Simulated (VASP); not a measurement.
HfN: single point with r2SCAN

System: HfN, a slab with vacuum.

```xyz
6
Lattice="3.2001 0.0000 0.0000 0.0000 3.2001 0.0000 0.0000 0.0000 20.5256" Properties=species:S:1:pos:R:3 pbc="T T T"
Hf    0.8000    0.8000    8.0000
Hf    2.4000    2.4000   10.2628
Hf    0.8000    0.8000   12.5256
N     2.4000    2.4000    8.0000
N     0.8000    0.8000   10.2628
N     2.4000    2.4000   12.5256
```

```yaml
Program: VASP 6.6.1
Task: single point
Functional: r2SCAN
Potentials_or_basis: VASP PAW PBE potentials, release 64 (Hf_pv, N)
Cutoff: 520 eV
k_mesh: 13 × 13 × 1
Occupations: fermi-dirac, width 0.1 eV
Spin: no spin polarisation
Dipole_correction: yes
Further_INCAR_settings: ALGO = Normal; EDIFF = 1e-06; NBANDS = 32
```

* Largest force: 1.484 eV/Å
* Band gap on the k mesh: zero (an odd number of electrons rules out a gap without spin polarisation)

Forces on the atoms (eV/Å):
```
Hf   0.000  0.000  1.484
Hf   0.000  0.000  0.000
Hf   0.000  0.000 -1.484
N    0.000  0.000 -0.812
N    0.000  0.000  0.000
N    0.000  0.000  0.812
```

Levels at points of the mesh, in eV from the Fermi level:
| k point | band 19 | band 20 | band 21 | band 22 | band 23 | band 24 | band 25 | band 26 |
| --- | --- | --- | --- | --- | --- | --- | --- | --- |
| (0.00, 0.00, 0.00) | -3.53 | -3.42 | -3.12 | -3.12 | -2.22 | -0.91 | -0.68 | 0.52 |

Wall time 10 min on 1 thread of Intel(R) Xeon(R) 6975P-C (Granite Rapids), on a shared host, peak memory 0.41 GiB.

Caveat: the PAW data sets were made with another functional, which shifts forces and pressure a little; spin-orbit coupling is left out, which moves the levels of the heavy elements.
